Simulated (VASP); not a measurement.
Al14GaO24 (a cell with a defect), 39 atoms in the cell. The cell holds a defect, 39 atoms: a = 5.181 Å, b = 10.361 Å, c = 10.361 Å, α = 55.29°, β = 55.29°, γ = 55.29°. 

| Item | Value |
| --- | --- |
| Program | VASP 6.6.1 |
| Task | single point |
| Functional | PBE |
| Potentials or basis | VASP PAW PBE potentials, release 64 (Ga_d, Al, O) |
| Cutoff | 520 eV |
| k mesh | 1 × 1 × 1, shifted |
| Occupations | fermi-dirac, width 0.01 eV |
| Spin | no spin polarisation |
| Dipole correction | no |
| Charge | -3 |
| Further INCAR settings | LREAL = Auto; ALGO = Normal; EDIFF = 1e-06; NBANDS = 124; NELECT = 202.0 |

Potentials or basis: VASP PAW PBE potentials, release 64 (Ga_d, Al, O).

Command:

```sh
$ cat potpaw_PBE.64/Ga_d/POTCAR potpaw_PBE.64/Al/POTCAR potpaw_PBE.64/O/POTCAR > POTCAR
$ mpirun -np 1 vasp_std > vasp.out
```

Hardware: 1 thread of Intel Xeon 8481C (shared host).

Problem. How long does it take, and how much memory?

Solution. Run time: 2.6 min on 1 thread of Intel Xeon 8481C, on a shared host, peak memory 0.54 GiB. Counts: scf iterations 15, k points 1.
